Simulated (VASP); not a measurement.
# Be2Co (P6/mmm) in VASP: relaxation of cell and atoms with PBE

Aim: the relaxation of cell and atoms of Be2Co with PBE.

Everything below comes from runs of VASP 6.6.1. Logs are shortened: lines on timing, memory, paths and dates and some standing lists are left out, and cuts for length are marked.

## Step 1: The cell of the first run

The structure is hexagonal, space group P6/mmm (No. 191). The conventional cell has a = 3.497 Å, b = 3.497 Å, c = 2.392 Å, α = 90.00°, β = 90.00°, γ = 120.00°. Within 2.7 Å of Be (site symmetry -6m2) lie 5 Be at 2.02 to 2.39 Å and 6 Co at 2.35 Å. Within 3.1 Å of Co (site symmetry 6/mmm) lie 12 Be at 2.35 Å and 2 Co at 2.39 Å.

The cell was generated, and may not be a known phase.

## Step 2: Relaxation of cell and atoms, PBE

Contents of INCAR:

```
SYSTEM = Be2Co
PREC = Accurate
ENCUT = 600
EDIFF = 1E-7
ISMEAR = 0
SIGMA = 0.1
LREAL = .False.
LASPH = .True.
NELM = 60
ALGO = Fast
ISIF = 3
LWAVE = .False.
LCHARG = .False.
GGA = PE
IBRION = 2
NSW = 100
EDIFFG = -0.01
```

Contents of KPOINTS:

```
Automatic mesh
0
Gamma
  18 18 20
  0 0 0
```

Contents of POSCAR:

```
Be2Co
1.0
    3.4970500309      0.0000000000      0.0000000000
   -1.7485250155      3.0285341651      0.0000000000
    0.0000000000      0.0000000000      2.3923075298
Be Co
2 1
Direct
    0.3333333333      0.6666666667      0.5000000000
    0.6666666667      0.3333333333      0.5000000000
    0.0000000000      0.0000000000      0.0000000000
```

Potentials or basis: VASP PAW PBE potentials, release 64 (Be, Co).

The run is started by

```console
cat potpaw_PBE.64/Be/POTCAR potpaw_PBE.64/Co/POTCAR > POTCAR
mpirun -np 1 vasp_std > vasp.out
```

OUTCAR:

```text
SYSTEM = Be2Co
   PREC = Accurate
   ENCUT = 600
   EDIFF = 1E-7
   ISMEAR = 0
   LREAL = .False.
   LASPH = .True.
   NELM = 60
   ISIF = 3
   GGA = PE
   IBRION = 2
   NSW = 100
   EDIFFG = -0.01

 ion  position               nearest neighbor table
   1  0.333  0.667  0.500-   2 2.02   2 2.02   2 2.02   3 2.35   3 2.35   3 2.35   3 2.35   3 2.35
                             3 2.35
   2  0.667  0.333  0.500-   1 2.02   1 2.02   1 2.02   3 2.35   3 2.35   3 2.35   3 2.35   3 2.35
                             3 2.35
   3  0.000  0.000  0.000-   1 2.35   2 2.35   1 2.35   2 2.35   2 2.35   2 2.35   1 2.35   1 2.35
                             2 2.35   2 2.35   1 2.35   1 2.35

  LATTYP: Found a hexagonal cell.
 ALAT       =     3.4970500309
 C/A-ratio  =     0.6840930237

  Lattice vectors:

 A1 = (   3.4970500309,   0.0000000000,   0.0000000000)
 A2 = (  -1.7485250155,   3.0285341651,   0.0000000000)
 A3 = (   0.0000000000,   0.0000000000,   2.3923075298)

Analysis of symmetry for initial positions (statically):
=====================================================================
 Subroutine PRICEL returns:
 Original cell was already a primitive cell.

 Routine SETGRP: Setting up the symmetry group for a
 hexagonal supercell.

 Subroutine GETGRP returns: Found 24 space group operations
 (whereof 24 operations were pure point group operations)
 out of a pool of 24 trial point group operations.

The static configuration has the point symmetry D_6h.

Analysis of symmetry for dynamics (positions and initial velocities):
=====================================================================
 Subroutine PRICEL returns:
 Original cell was already a primitive cell.

 Routine SETGRP: Setting up the symmetry group for a
 hexagonal supercell.

 Subroutine GETGRP returns: Found 24 space group operations
 (whereof 24 operations were pure point group operations)
 out of a pool of 24 trial point group operations.

The dynamic configuration has the point symmetry D_6h.

 Subroutine INISYM returns: Found 24 space group operations
 (whereof 24 operations are pure point group operations),
 and found     1 'primitive' translations

----------------------------------------------------------------------------------------

                                     Primitive cell
[... 160 lines left out ...]
      direct lattice vectors                 reciprocal lattice vectors
     3.497050031  0.000000000  0.000000000     0.285955303  0.165096371  0.000000000
    -1.748525016  3.028534165  0.000000000     0.000000000  0.330192742  0.000000000
     0.000000000  0.000000000  2.392307530     0.000000000  0.000000000  0.418006459

 POSITION                                       TOTAL-FORCE (eV/Angst)
 -----------------------------------------------------------------------------------
     -0.00000      2.01902      1.19615        -0.000000     -0.000000      0.000000
      1.74853      1.00951      1.19615         0.000000      0.000000      0.000000
      0.00000      0.00000      0.00000        -0.000000     -0.000000      0.000000
 -----------------------------------------------------------------------------------
    total drift:                               -0.000000      0.000000      0.000000

  FREE ENERGIE OF THE ION-ELECTRON SYSTEM (eV)
  ---------------------------------------------------
  free  energy   TOTEN  =       -15.3722200433 eV

  energy  without entropy=      -15.3660661562  energy(sigma->0) =      -15.36914310

--------------------------------------- Ionic step        2  -------------------------------------------

 number of electron      13.0000005 magnetization

 Free energy of the ion-electron system (eV)
  ---------------------------------------------------
  ext. energy  EPLUGINS =         0.00000000
  ---------------------------------------------------
  free energy    TOTEN  =       -15.37228426 eV

  energy without entropy =      -15.36609073  energy(sigma->0) =      -15.36918749

 E-fermi :   8.1486     XC(G=0): -11.9517

 val. band max:        8.1480244204   @ k =   0.3889   0.2222   0.1000
 cond. band min:       8.1488379225   @ k =   0.3333   0.0556   0.2000
 fundamental gap:      0.0008135020
 Fermi energy:         8.1486205238

 k-point     1 :       0.0000    0.0000    0.0000
  band No.  band energies     occupation
      1      -1.8087      2.00000
      2       5.0213      2.00000
      3       5.0213      2.00000
      4       5.3586      2.00000
      5       7.9479      1.99546
      6       7.9479      1.99546
      7      12.0907      0.00000
      8      12.0907      0.00000
      9      12.4426      0.00000
     10      12.4426      0.00000
[... 287 lines left out ...]
 k-point    24 :       0.3889    0.1111    0.0000
  band No.  band energies     occupation
      1       0.8422      2.00000
      2       2.2544      2.00000
      3       4.7442      2.00000
      4       6.1454      2.00000
      5       7.0186      2.00000
      6       7.4166      2.00000
      7       7.7359      2.00000
      8       7.8970      1.99963
      9      15.0691      0.00000
     10      20.1574      0.00000

 [... further k-points ...]

------------------------ aborting loop because EDIFF is reached ----------------------------------------

  FORCE on cell =-STRESS in cart. coord.  units (eV):
  Direction    XX          YY          ZZ          XY          YZ          ZX
  --------------------------------------------------------------------------------------
  -------------------------------------------------------------------------------------
  Total        0.0217765      0.0217765      0.0063219     -0.0000000      0.0000000      0.0000000
  in kB        1.3760127      1.3760127      0.3994653     -0.0000000      0.0000000      0.0000000
  external PRESSURE =       1.0504969 kB  Pullay stress =       0.0000000 kB

 VOLUME and BASIS-vectors are now :
 -----------------------------------------------------------------------------
  energy-cutoff  :      600.00
  volume of cell :       25.36
      direct lattice vectors                 reciprocal lattice vectors
     3.499558164 -0.000000000  0.000000000     0.285750358  0.164978046 -0.000000000
    -1.749779082  3.030706272 -0.000000000     0.000000000  0.329956093 -0.000000000
     0.000000000  0.000000000  2.390665998     0.000000000  0.000000000  0.418293480

 POSITION                                       TOTAL-FORCE (eV/Angst)
 -----------------------------------------------------------------------------------
     -0.00000      2.02047      1.19533        -0.000000      0.000000     -0.000000
      1.74978      1.01024      1.19533         0.000000     -0.000000      0.000000
      1.74978      3.03071     -0.00000        -0.000000      0.000000      0.000000
 -----------------------------------------------------------------------------------
    total drift:                               -0.000000      0.000000      0.000000

  FREE ENERGIE OF THE ION-ELECTRON SYSTEM (eV)
  ---------------------------------------------------
  free  energy   TOTEN  =       -15.3722842591 eV

  energy  without entropy=      -15.3660907306  energy(sigma->0) =      -15.36918749

 reached required accuracy - stopping structural energy minimisation
```

Wall time 5.7 min (1 thread of Intel Xeon 8259CL, shared host); peak memory 0.28 GiB.

What came out:

```
Free energy                           : -15.3723 eV
Relaxed volume                        : 8.45 Å³/atom
Relaxed cell                          : a = 3.500 Å, b = 3.500 Å, c = 2.391 Å, α = 90.00°, β = 90.00°, γ = 120.00°
Space group after relaxing (to 0.1 Å) : P6/mmm (No. 191)
Energy gained by relaxing             : 0.0 meV/atom
Ionic steps                           : 2
Pressure after relaxing               : 0.1 GPa
Band gap on the k mesh                : zero (an odd number of electrons rules out a gap without spin polarisation)
```

Stress tensor (GPa, compression positive):
```
0.14 0.00 0.00
0.00 0.14 0.00
0.00 0.00 0.04
```

Final structure:
```cif
data_structure
_symmetry_space_group_name_H-M 'P 1'
_symmetry_Int_Tables_number 1
_cell_length_a 3.4996
_cell_length_b 3.4996
_cell_length_c 2.3907
_cell_angle_alpha 90.000
_cell_angle_beta 90.000
_cell_angle_gamma 120.000
_cell_volume 25.36
loop_
_atom_site_label
_atom_site_type_symbol
_atom_site_fract_x
_atom_site_fract_y
_atom_site_fract_z
_atom_site_occupancy
Be1 Be 0.33333 0.66667 0.50000 1
Be2 Be 0.66667 0.33333 0.50000 1
Co1 Co 0.00000 0.00000 0.00000 1
```

Caveat: the run has no spin polarisation. Spin polarisation is off, so any magnetic state and its effect on volume and gap are missing.
